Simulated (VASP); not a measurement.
Wanted: the native input for a VASP 6.6.1 run.

| Item | Value |
| --- | --- |
| Task | single point |
| Functional | revPBE |
| Dispersion | D4 |
| Potentials or basis | VASP PAW PBE potentials, release 64 (Cd_sv_GW, O) |
| Cutoff | 700 eV |
| k mesh | 10 × 10 × 10 |
| Occupations | fermi-dirac, width 0.05 eV |
| Spin | no spin polarisation |
| Dipole correction | no |
| Further INCAR settings | ALGO = Normal; EDIFF = 1e-06; NBANDS = 20 |

The structure of CdO lies in POSCAR:

```
CdO
1.0
    0.0000000000      2.3495000000      2.3495000000
    2.3495000000      0.0000000000      2.3495000000
    2.3495000000      2.3495000000      0.0000000000
Cd O
1 1
Direct
    0.0000000000      0.0000000000      0.0000000000
    0.5000000000      0.5000000000      0.5000000000
```

These files were run (other wordings do the same):

INCAR

```
ALGO = Normal
EDIFF = 1E-6
ENCUT = 700
GGA = RE
GGA_COMPAT = F
ISIF = 2
ISMEAR = -1
IVDW = 13
LASPH = T
LCHARG = T
LELF = T
LREAL = F
LVHAR = T
LWAVE = F
NBANDS = 20
NELM = 120
PREC = Accurate
SIGMA = 0.05
```

KPOINTS

```
k-points
0
Gamma
  10 10 10
```

Potentials or basis: VASP PAW PBE potentials, release 64 (Cd_sv_GW, O).

Command:

```sh
$ cat potpaw_PBE.64/Cd_sv_GW/POTCAR potpaw_PBE.64/O/POTCAR > POTCAR
$ mpirun -np 1 vasp_std > vasp.out
```

Results of the run:

| Item | Value |
| --- | --- |
| Pressure | 2.4 GPa |
| Band gap on the k mesh | zero (bands 13 and 14 overlap by 0.35 eV) |
| Dispersion energy per atom | -0.590 eV |

Caveat: semilocal functionals underestimate gaps, and a narrow one can read as zero; the PAW data sets were made with another functional, which shifts forces and pressure a little.

Wall time 47 s on 1 thread of Intel(R) Xeon(R) Platinum 8259CL CPU @ 2.50GHz (Skylake/Cascade Lake) (shared host), peak memory 0.21 GiB.
